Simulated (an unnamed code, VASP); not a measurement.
Two plane-wave programs on Pt2F

```
Pt F
1.0
     4.43991    0.00000    0.00000
    -2.21996    3.84508    0.00000
     0.00000    0.00000    2.59269
Pt F
2 1
Direct
  0.33333 0.66667 0.50000
  0.66667 0.33333 0.50000
  0.00000 0.00000 0.00000
```

Alike in both runs: functional PBE; k mesh 6 × 6 × 4; occupations gaussian, width 0.1 eV; no spin polarisation.

The unnamed code relaxed the structure, and its values are those at the end. VASP's run is a single point on that final structure, the one shown.

|  | VASP | unnamed code |
| --- | --- | --- |
| version | VASP 6.6.1 | unnamed code |
| potentials or method | VASP PAW PBE potentials, release 64 (Pt, F) | scalar-relativistic, plane waves, PAW |
| plane-wave cutoff (eV) | 520 | 420 |
| valence electrons in the cell | 27 | 43 |

|  | VASP | unnamed code | unnamed code less VASP |
| --- | --- | --- | --- |
| gap on the k mesh at the Fermi level (eV) | none | none | - |
| pressure (GPa) | -0.6 | 0.0 | +0.51 |

A gap of «none» marks a metal or a gap that the smearing closes. VASP's potentials hold 27 valence electrons a cell and the unnamed code's 43, so a difference there can come from the potentials and not from the codes.

The k mesh is coarse, so the values compare programs but aren't converged. Spin-orbit coupling is off throughout.

Run times:

- unnamed code: 62 s of wall time on 1 thread of an Arm Neoverse N1, started by `dft run input.yaml --threads 1 --pin off --max-ram 2048MiB --backend cpu --events-out ev --progress --plain --runs-dir out`.

Each run was timed once on a shared host, so it is rough. The unnamed code's time covers its whole relaxation, of 22 steps. The unnamed code was a development build.
